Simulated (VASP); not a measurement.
# Al3BP4 (Im-3m) in VASP: single point with PBE

Aim: the single point of Al3BP4 with PBE.

Everything below comes from runs of VASP 6.6.1. Logs are shortened: lines on timing, memory, paths and dates and some standing lists are left out, and cuts for length are marked.

## (1) The cell of the first run

The structure is cubic, space group Im-3m (No. 229). The conventional cell has a = 6.094 Å, b = 6.094 Å, c = 6.094 Å, α = 90.00°, β = 90.00°, γ = 90.00°. Within 3.5 Å of Al (site symmetry 4/mmm) lie 8 P at 2.64 Å and 4 Al at 3.05 Å and 2 B at 3.05 Å. Within 3.5 Å of B (site symmetry m-3m) lie 8 P at 2.64 Å and 6 Al at 3.05 Å. Within 3.5 Å of P (site symmetry -3m) lie 6 Al at 2.64 Å and 2 B at 2.64 Å and 6 P at 3.05 Å.

The cell was generated, and may not be a known phase.

## (2) Single point, PBE

The input, INCAR:

```
SYSTEM = Al3BP4
  PREC = Accurate
  ENCUT = 500
  EDIFF = 1E-6
  ISMEAR = 0
  SIGMA = 0.2
  LREAL = .False.
  LASPH = .True.
  NELM = 120
  ALGO = Normal
  ISIF = 2
  LWAVE = .False.
  LCHARG = .False.
  GGA = PE
  NBANDS = 26
  GGA_COMPAT = .False.
```

The input, KPOINTS:

```
regular mesh
0
Gamma
  4 4 4
  0 0 0
```

The input, POSCAR:

```
Al3BP4
1.0
   -3.0469800319      3.0469800319      3.0469800319
    3.0469800319     -3.0469800319      3.0469800319
    3.0469800319      3.0469800319     -3.0469800319
Al B P
3 1 4
Direct
    0.0000000000      0.5000000000      0.5000000000
    0.5000000000      0.0000000000      0.5000000000
    0.5000000000      0.5000000000      0.0000000000
    0.0000000000      0.0000000000      0.0000000000
    0.5000000000      0.5000000000      0.5000000000
    0.0000000000      0.0000000000      0.5000000000
    0.0000000000      0.5000000000      0.0000000000
    0.5000000000      0.0000000000      0.0000000000
```

Potentials or basis: VASP PAW PBE potentials, release 64 (Al, B, P).

Run with:

```sh
> cat potpaw_PBE.64/Al/POTCAR potpaw_PBE.64/B/POTCAR potpaw_PBE.64/P/POTCAR > POTCAR
> mpirun -np 1 vasp_std > vasp.out
```

OUTCAR:

```text
SYSTEM = Al3BP4
   PREC = Accurate
   ENCUT = 500
   EDIFF = 1E-6
   ISMEAR = 0
   LREAL = .False.
   LASPH = .True.
   NELM = 120
   ISIF = 2
   GGA = PE

 ion  position               nearest neighbor table
   1  0.000  0.500  0.500-   5 2.64   6 2.64   7 2.64   8 2.64   7 2.64   6 2.64   5 2.64   8 2.64
                             2 3.05   3 3.05   2 3.05   3 3.05
   2  0.500  0.000  0.500-   5 2.64   6 2.64   7 2.64   8 2.64   8 2.64   5 2.64   6 2.64   7 2.64
                             3 3.05   1 3.05   1 3.05   3 3.05
   3  0.500  0.500  0.000-   5 2.64   6 2.64   7 2.64   8 2.64   5 2.64   8 2.64   7 2.64   6 2.64
                             2 3.05   1 3.05   1 3.05   2 3.05
   4  0.000  0.000  0.000-
   5  0.500  0.500  0.500-   1 2.64   2 2.64   3 2.64   3 2.64   2 2.64   1 2.64
   6  0.000  0.000  0.500-   1 2.64   2 2.64   3 2.64   1 2.64   2 2.64   3 2.64
   7  0.000  0.500  0.000-   1 2.64   2 2.64   3 2.64   1 2.64   3 2.64   2 2.64
   8  0.500  0.000  0.000-   1 2.64   2 2.64   3 2.64   2 2.64   3 2.64   1 2.64

  LATTYP: Found a body centered cubic cell.
 ALAT       =     6.0939600638

  Lattice vectors:

 A1 = (  -3.0469800319,   3.0469800319,   3.0469800319)
 A2 = (   3.0469800319,  -3.0469800319,   3.0469800319)
 A3 = (   3.0469800319,   3.0469800319,  -3.0469800319)

Analysis of symmetry for initial positions (statically):
=====================================================================
 Subroutine PRICEL returns:
 Original cell was already a primitive cell.

 Routine SETGRP: Setting up the symmetry group for a
 body centered cubic supercell.

 Subroutine GETGRP returns: Found 48 space group operations
 (whereof 48 operations were pure point group operations)
 out of a pool of 48 trial point group operations.

The static configuration has the point symmetry O_h .

Analysis of symmetry for dynamics (positions and initial velocities):
=====================================================================
 Subroutine PRICEL returns:
 Original cell was already a primitive cell.

 Routine SETGRP: Setting up the symmetry group for a
 body centered cubic supercell.

 Subroutine GETGRP returns: Found 48 space group operations
 (whereof 48 operations were pure point group operations)
 out of a pool of 48 trial point group operations.

The dynamic configuration has the point symmetry O_h .

 Subroutine INISYM returns: Found 48 space group operations
 (whereof 48 operations are pure point group operations),
 and found     1 'primitive' translations

----------------------------------------------------------------------------------------

                                     Primitive cell

  volume of cell :     113.1537

  direct lattice vectors                    reciprocal lattice vectors
    -3.046980032  3.046980032  3.046980032     0.000000000  0.164096907  0.164096907
     3.046980032 -3.046980032  3.046980032     0.164096907  0.000000000  0.164096907
     3.046980032  3.046980032 -3.046980032     0.164096907  0.164096907  0.000000000

  length of vectors
     5.277524225  5.277524225  5.277524225     0.232068072  0.232068072  0.232068072

  position of ions in fractional coordinates (direct lattice)
     0.000000000  0.500000000  0.500000000
     0.500000000  0.000000000  0.500000000
     0.500000000  0.500000000  0.000000000
     0.000000000  0.000000000  0.000000000
     0.500000000  0.500000000  0.500000000
     0.000000000  0.000000000  0.500000000
     0.000000000  0.500000000  0.000000000
     0.500000000  0.000000000  0.000000000

  ion indices of the primitive-cell ions
   primitive index   ion index
                 1           1
                 2           2
                 3           3
                 4           4
                 5           5
                 6           6
                 7           7
                 8           8

----------------------------------------------------------------------------------------

 KPOINTS: regular mesh

Automatic generation of k-mesh.
 Grid dimensions read from file:
 generate k-points for:    4    4    4

 Generating k-lattice:

  Cartesian coordinates                     Fractional coordinates (reciprocal lattice)
     0.000000000  0.041024227  0.041024227     0.250000000  0.000000000  0.000000000
     0.041024227  0.000000000  0.041024227     0.000000000  0.250000000  0.000000000
     0.041024227  0.041024227  0.000000000     0.000000000  0.000000000  0.250000000

  Length of vectors
     0.058017018  0.058017018  0.058017018

  Shift w.r.t. Gamma in fractional coordinates (k-lattice)
     0.000000000  0.000000000  0.000000000

 Subroutine IBZKPT returns following result:
 ===========================================

 Found      8 irreducible k-points:

 Following reciprocal coordinates:
            Coordinates               Weight
  0.000000  0.000000  0.000000      1.000000
  0.250000  0.000000  0.000000     12.000000
  0.500000  0.000000  0.000000      6.000000
  0.250000  0.250000  0.000000     24.000000
  0.250000  0.250000  0.250000      2.000000
 -0.250000  0.250000  0.250000      6.000000
  0.500000  0.500000  0.250000     12.000000
  0.500000  0.500000  0.500000      1.000000
   k-points           NKPTS =      8   k-points in BZ     NKDIM =      8   number of bands    NBANDS=     26
   number of dos      NEDOS =    301   number of ions     NIONS =      8
   total plane-waves  NPLWV =  64000
   dimension x,y,z NGX =    40 NGY =   40 NGZ =   40
   dimension x,y,z NGXF=    80 NGYF=   80 NGZF=   80
   ions per type =               3   1   4
   NGX,Y,Z   is equivalent  to a cutoff of  12.60, 12.60, 12.60 a.u.
   NGXF,Y,Z  is equivalent  to a cutoff of  25.20, 25.20, 25.20 a.u.
 SYSTEM =  Al3BP4
   PREC   = accura    normal or accurate (medium, high low for compatibility)
   ISTART =      0    job   : 0-new  1-cont  2-samecut
   ICHARG =      2    charge: 1-file 2-atom 10-const
   ISPIN  =      1    spin polarized calculation?
   LNONCOLLINEAR =      F non collinear calculations
   LSORBIT =      F    spin-orbit coupling
   LASPH  =      T    aspherical Exc in radial PAW
   ENCUT  =  500.0 eV  36.75 Ry    6.06 a.u.   9.62  9.62  9.62*2*pi/ulx,y,z
   NELM   =    120;   NELMIN=  2; NELMDL= -5     # of ELM steps
   EDIFF  = 0.1E-05   stopping-criterion for ELM
   LREAL  =      F    real-space projection
   EDIFFG = 0.1E-04   stopping-criterion for IOM
   NSW    =      0    number of steps for IOM
   IBRION =     -1    ionic relax: 0-MD 1-quasi-New 2-CG
   NFREE  =      0    steps in history (QN), initial steepest desc. (CG)
   ISIF   =      2    stress and relaxation
   ISYM   =      2    0-nonsym 1-usesym 2-fastsym
   POTIM  = 0.5000    time-step for ionic-motion
   TEBEG  =    0.0;   TEEND  =   0.0 temperature during run
   PSTRESS=    0.0 pullay stress
   NELECT =      32.0000    total number of electrons
   NUPDOWN=      -1.0000    fix difference up-down
   EMIN   =  10.00;   EMAX   =-10.00  energy-range for DOS
   EFERMI =   0.00;   METHOD = LEGACY
   ISMEAR =     0;   SIGMA  =   0.20  broadening in eV -4-tet -1-fermi 0-gaus
   EFERMI_NEDOS =   21; number of points for ismear=-14 and -15
   IALGO  =     38    algorithm
   IMIX   =      4    mixing-type and parameters
     AMIX     =   0.40;   BMIX     =  1.00
     AMIX_MAG =   1.60;   BMIX_MAG =  1.00
  volume/ion in A,a.u.               =      14.14        95.45
  Fermi-wavevector in a.u.,A,eV,Ry     =   1.074571  2.030645 15.710693  1.154703
  Thomas-Fermi vector in A             =   2.210403
   LORBIT       =      0    0 simple, 1 ext, 2 COOP (PROOUT), +10 PAW based schemes
   GGA     = PE    functional components
   LHFCALC =     F    Hartree Fock is set to
   AEXX    =    0.0000 exact exchange contribution
   IVDW    =     0    specifies the selected vdW correction
   LEPSILON=     F    determine dielectric tensor
   LRPA    =     F    only Hartree local field effects (RPA)
 non-spin polarized calculation
 Gauss-broadening in eV      SIGMA  =   0.20
  energy-cutoff  :      500.00
  volume of cell :      113.15
 maximum number of plane-waves:      2916
 NGX is ok and might be reduce to    40

 number of electron      32.0000005 magnetization

 Free energy of the ion-electron system (eV)
  ---------------------------------------------------
  ext. energy  EPLUGINS =         0.00000000
  ---------------------------------------------------
  free energy    TOTEN  =       -35.42584878 eV

  energy without entropy =      -35.33514091  energy(sigma->0) =      -35.38049484

 E-fermi :   8.6669     XC(G=0): -11.0293

 val. band max:        8.6645019904   @ k =   0.5000   0.5000   0.2500
 cond. band min:       8.6794396111   @ k =   0.5000   0.5000   0.5000
 fundamental gap:      0.0149376207
 Fermi energy:         8.6669071985

 k-point     1 :       0.0000    0.0000    0.0000
  band No.  band energies     occupation
      1      -5.7093      2.00000
      2      -0.7877      2.00000
      3      -0.7877      2.00000
      4      -0.7877      2.00000
      5       2.3467      2.00000
      6       2.3467      2.00000
[... 18 lines left out ...]
     25      14.4406      0.00000
     26      17.0734      0.00000

 k-point     2 :       0.2500    0.0000    0.0000
  band No.  band energies     occupation
      1      -5.2632      2.00000
      2      -2.0539      2.00000
      3      -1.2071      2.00000
      4      -1.1704      2.00000
      5       1.7666      2.00000
      6       1.9200      2.00000
[... 18 lines left out ...]
     25      14.1921      0.00000
     26      14.8335      0.00000

 k-point     3 :       0.5000    0.0000    0.0000
  band No.  band energies     occupation
      1      -3.9910      2.00000
      2      -3.9418      2.00000
      3      -1.5068      2.00000
      4      -1.4537      2.00000
      5       1.3770      2.00000
      6       1.5639      2.00000
[... 18 lines left out ...]
     25      13.3142      0.00000
     26      14.2136      0.00000

 k-point     4 :       0.2500    0.2500    0.0000
  band No.  band energies     occupation
      1      -4.3916      2.00000
      2      -2.7940      2.00000
      3      -2.7671      2.00000
      4      -1.2281      2.00000
      5       1.8888      2.00000
      6       1.9554      2.00000
[... 18 lines left out ...]
     25      13.9537      0.00000
     26      14.3275      0.00000

 k-point     5 :       0.2500    0.2500    0.2500
  band No.  band energies     occupation
      1      -3.1304      2.00000
      2      -3.1304      2.00000
      3      -3.1304      2.00000
      4      -3.0487      2.00000
      5       3.7078      2.00000
      6       4.5972      2.00000
[... 18 lines left out ...]
     25      12.9054      0.00000
     26      12.9055      0.00000

 k-point     6 :      -0.2500    0.2500    0.2500
  band No.  band energies     occupation
      1      -4.8327      2.00000
      2      -2.3001      2.00000
      3      -2.3001      2.00000
      4       0.0038      2.00000
      5       0.5851      2.00000
      6       0.5946      2.00000
[... 18 lines left out ...]
     25      13.7236      0.00000
     26      13.7236      0.00000

 k-point     7 :       0.5000    0.5000    0.2500
  band No.  band energies     occupation
      1      -3.6439      2.00000
      2      -3.6116      2.00000
      3      -2.7033      2.00000
      4       0.1502      2.00000
      5       0.2780      2.00000
      6       1.0517      2.00000
[... 18 lines left out ...]
     25      13.2880      0.00000
     26      13.6060      0.00000

 k-point     8 :       0.5000    0.5000    0.5000
  band No.  band energies     occupation
      1      -3.1268      2.00000
      2      -3.1268      2.00000
      3      -3.1268      2.00000
      4      -0.3107      2.00000
      5      -0.3107      2.00000
      6      -0.2802      2.00000
[... 18 lines left out ...]
     25      13.9817      0.00000
     26      13.9859      0.00000

------------------------ aborting loop because EDIFF is reached ----------------------------------------

  FORCE on cell =-STRESS in cart. coord.  units (eV):
  Direction    XX          YY          ZZ          XY          YZ          ZX
  --------------------------------------------------------------------------------------
  -------------------------------------------------------------------------------------
  Total       -0.1861898     -0.1861898     -0.1861898      0.0000000      0.0000000      0.0000000
  in kB       -2.6363167     -2.6363167     -2.6363167      0.0000000      0.0000000      0.0000000
  external PRESSURE =      -2.6363167 kB  Pullay stress =       0.0000000 kB

 VOLUME and BASIS-vectors are now :
 -----------------------------------------------------------------------------
  energy-cutoff  :      500.00
  volume of cell :      113.15
      direct lattice vectors                 reciprocal lattice vectors
    -3.046980032  3.046980032  3.046980032     0.000000000  0.164096907  0.164096907
     3.046980032 -3.046980032  3.046980032     0.164096907  0.000000000  0.164096907
     3.046980032  3.046980032 -3.046980032     0.164096907  0.164096907  0.000000000

 POSITION                                       TOTAL-FORCE (eV/Angst)
 -----------------------------------------------------------------------------------
      3.04698      0.00000      0.00000         0.000000     -0.000000     -0.000000
      0.00000      3.04698      0.00000        -0.000000     -0.000000      0.000000
      0.00000      0.00000      3.04698         0.000000     -0.000000      0.000000
      0.00000      0.00000      0.00000        -0.000000      0.000000      0.000000
      1.52349      1.52349      1.52349        -0.000000      0.000000     -0.000000
      1.52349      1.52349     -1.52349         0.000000      0.000000     -0.000000
      1.52349     -1.52349      1.52349         0.000000      0.000000     -0.000000
     -1.52349      1.52349      1.52349        -0.000000     -0.000000     -0.000000
 -----------------------------------------------------------------------------------
    total drift:                                0.000000     -0.000000      0.000000

  FREE ENERGIE OF THE ION-ELECTRON SYSTEM (eV)
  ---------------------------------------------------
  free  energy   TOTEN  =       -35.4258487756 eV

  energy  without entropy=      -35.3351409123  energy(sigma->0) =      -35.38049484
```

Run time: 36 s. Hardware: 1 thread of Intel Xeon 8481C, shared host; peak memory 0.23 GiB.

Results:

```
Free energy            : -35.4258 eV
Pressure               : -0.3 GPa
Band gap on the k mesh : zero (bands 16 and 17 overlap by 1.37 eV)
```

Levels at points of the mesh, in eV from the Fermi level:
| k point | band 12 | band 13 | band 14 | band 15 | band 16 | band 17 | band 18 | band 19 | band 20 | band 21 |
| --- | --- | --- | --- | --- | --- | --- | --- | --- | --- | --- |
| (0.00, 0.00, 0.00) | -3.53 | -3.53 | -0.63 | -0.63 | -0.63 | 1.26 | 2.80 | 2.80 | 3.29 | 3.45 |
| (0.50, 0.00, 0.00) | -2.38 | -2.14 | -1.69 | -0.22 | 0.18 | 0.67 | 0.80 | 1.04 | 1.16 | 2.80 |
| (0.50, 0.50, 0.50) | -1.12 | -1.12 | 0.01 | 1.20 | 1.20 | 1.20 | 1.71 | 1.71 | 1.71 | 3.34 |

Caveat: the k points lie up to 0.36 Å⁻¹ apart, too coarse for converged energies and pressures of a metal.
